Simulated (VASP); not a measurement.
A run of VASP 6.6.1 is set up as follows.

File POSCAR:

```
FeBiO3
1.0
    2.7911016200      1.6114477500      4.6329484100
   -2.7911016200      1.6114477500      4.6329484100
    0.0000000000     -3.2228955000      4.6329484100
Bi Fe O
2 2 6
Direct
    0.0000000000      0.0000000000      0.0000000000
    0.5000000000      0.5000000000      0.5000000000
    0.2215300000      0.2215300000      0.2215300000
    0.7215300000      0.7215300000      0.7215300000
    0.4013900000      0.5221900000      0.9359900000
    0.9359900000      0.4013900000      0.5221900000
    0.5221900000      0.9359900000      0.4013900000
    0.4359900000      0.0221900000      0.9013900000
    0.0221900000      0.9013900000      0.4359900000
    0.9013900000      0.4359900000      0.0221900000
```

INCAR.step1

```
SYSTEM = FeBiO3
PREC = Accurate ; ENCUT = 660
ISMEAR = 1 ; SIGMA = 0.0232
LREAL = .FALSE. ; LASPH = .TRUE.
NELM = 120 ; NBANDS = 52
GGA = PE ; ALGO = Normal
EDIFF = 1E-5 ; LWAVE = .TRUE.
LCHARG = .FALSE. ; GGA_COMPAT = .FALSE.
```

File INCAR.step2:

```
SYSTEM = FeBiO3
PREC = Accurate ; ENCUT = 660
EDIFF = 1E-6 ; ISMEAR = 1
SIGMA = 0.0232 ; LREAL = .FALSE.
LASPH = .TRUE. ; NELM = 120
ALGO = Normal ; ISIF = 2
LWAVE = .FALSE. ; LCHARG = .FALSE.
METAGGA = R2SCAN ; LMIXTAU = .TRUE.
NBANDS = 52 ; ISTART = 1
GGA_COMPAT = .FALSE.
```

Contents of KPOINTS:

```
Automatic mesh
0
Gamma
  4 4 4
  0.5 0.5 0.5
```

Potentials or basis: VASP PAW PBE potentials, release 64 (Bi_d, Fe, O).

Launch:

```console
$ cat potpaw_PBE.64/Bi_d/POTCAR potpaw_PBE.64/Fe/POTCAR potpaw_PBE.64/O/POTCAR > POTCAR
$ cp INCAR.step1 INCAR
$ mpirun -np 1 vasp_std > vasp.out
$ cp INCAR.step2 INCAR
$ mpirun -np 1 vasp_std > vasp.out
```

Task: Predict the pressure.

Result: -13.8 GPa.

Task: What does it give for the largest force?

Result: 0.754 eV/Å.

Task: What does it give for the band gap on the k mesh?

Result: Zero (bands 41 and 42 overlap by 0.20 eV).

Stress tensor (GPa, compression positive):
```
-14.04   0.00   0.00
  0.00 -14.04   0.00
  0.00   0.00 -13.46
```

Caveat: the cell stands under tension; the PAW data sets were made with another functional, which shifts forces and pressure a little; spin-orbit coupling is left out, which moves the levels of the heavy elements; the run has no spin polarisation; semilocal functionals often make such compounds metallic where correlation or magnetic order opens a gap, which also shifts bond lengths. With open d or f shells a metallic result of r2SCAN can be an artefact of self-interaction; +U or a hybrid may open a gap.

The r2SCAN single point behind this (10 atoms in its input) took 13 min of wall time on one MPI rank of virtual AMD Turin. The host was shared with other jobs.
